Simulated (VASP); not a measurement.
Wanted: the native input for a VASP 6.6.1 run.

```yaml
Task: single point
Functional: r2SCAN
Potentials_or_basis: VASP PAW PBE potentials, release 64 (Cs_sv, Cl)
Cutoff: 550 eV
k_mesh: 6 × 6 × 6
Occupations: gaussian, width 0.05 eV
Spin: no spin polarisation
Dipole_correction: no
Further_INCAR_settings: ALGO = Normal; EDIFF = 1e-06; NBANDS = 15
```

Crystal: CsCl.

```
Cs Cl
1.0
     3.95808    0.00000    0.00000
     0.00000    3.95808    0.00000
     0.00000    0.00000    3.79316
Cs Cl
1 1
Cartesian
  0.0000 0.0000 0.0000
  1.9790 1.9790 1.8966
```

This cell differs from its parent crystal: strain -0.040 along x and y, -0.080 along z.

One way to write it, as run:

POSCAR

```
CsCl
1.0
    3.9580800000      0.0000000000      0.0000000000
    0.0000000000      3.9580800000      0.0000000000
    0.0000000000      0.0000000000      3.7931600000
Cs Cl
1 1
Direct
    0.0000000000      0.0000000000      0.0000000000
    0.5000000000      0.5000000000      0.5000000000
```

INCAR.step1

```
SYSTEM = CsCl
PREC     = Accurate       ! precision mode
ENCUT    = 550            ! plane-wave cutoff, eV
ISMEAR   = 0              ! smearing method
SIGMA    = 0.05           ! smearing width, eV
LREAL    = .False.        ! projectors in reciprocal space
LASPH    = .True.         ! aspherical terms in the spheres
NELM     = 120            ! most SCF steps
NBANDS   = 15             ! bands
GGA      = PE             ! functional
ALGO     = Normal         ! electronic algorithm
EDIFF    = 1E-5           ! SCF threshold, eV
LWAVE    = .True.         ! write WAVECAR
LCHARG   = .False.        ! write CHGCAR
GGA_COMPAT= .False.
```

INCAR.step2

```
SYSTEM = CsCl
PREC     = Accurate       ! precision mode
ENCUT    = 550            ! plane-wave cutoff, eV
EDIFF    = 1E-6           ! SCF threshold, eV
ISMEAR   = 0              ! smearing method
SIGMA    = 0.05           ! smearing width, eV
LREAL    = .False.        ! projectors in reciprocal space
LASPH    = .True.         ! aspherical terms in the spheres
NELM     = 120            ! most SCF steps
ALGO     = Normal         ! electronic algorithm
ISIF     = 2              ! what is computed and relaxed
LWAVE    = .False.        ! write WAVECAR
LCHARG   = .False.        ! write CHGCAR
METAGGA  = R2SCAN         ! meta-GGA
LMIXTAU  = .True.       
NBANDS   = 15             ! bands
ISTART   = 1            
GGA_COMPAT= .False.
```

KPOINTS

```
regular mesh
0
Gamma
  6 6 6
  0 0 0
```

Potentials or basis: VASP PAW PBE potentials, release 64 (Cs_sv, Cl).

Command:

```console
$ cat potpaw_PBE.64/Cs_sv/POTCAR potpaw_PBE.64/Cl/POTCAR > POTCAR
$ cp INCAR.step1 INCAR
$ mpirun -np 1 vasp_std > vasp.out
$ cp INCAR.step2 INCAR
$ mpirun -np 1 vasp_std > vasp.out
```

Results of the run:

The pressure is 5.3 GPa. The band gap on the k mesh is 5.47 eV.

Caveat: the cell differs from its parent crystal (strain -0.040 along x and y, -0.080 along z); the cell stands under pressure; the PAW data sets were made with another functional, which shifts forces and pressure a little; spin-orbit coupling is left out, which moves the levels of the heavy elements.

Wall time 3.5 min on 1 thread of Intel Xeon 8259CL, with other jobs on the host, peak memory 0.19 GiB.
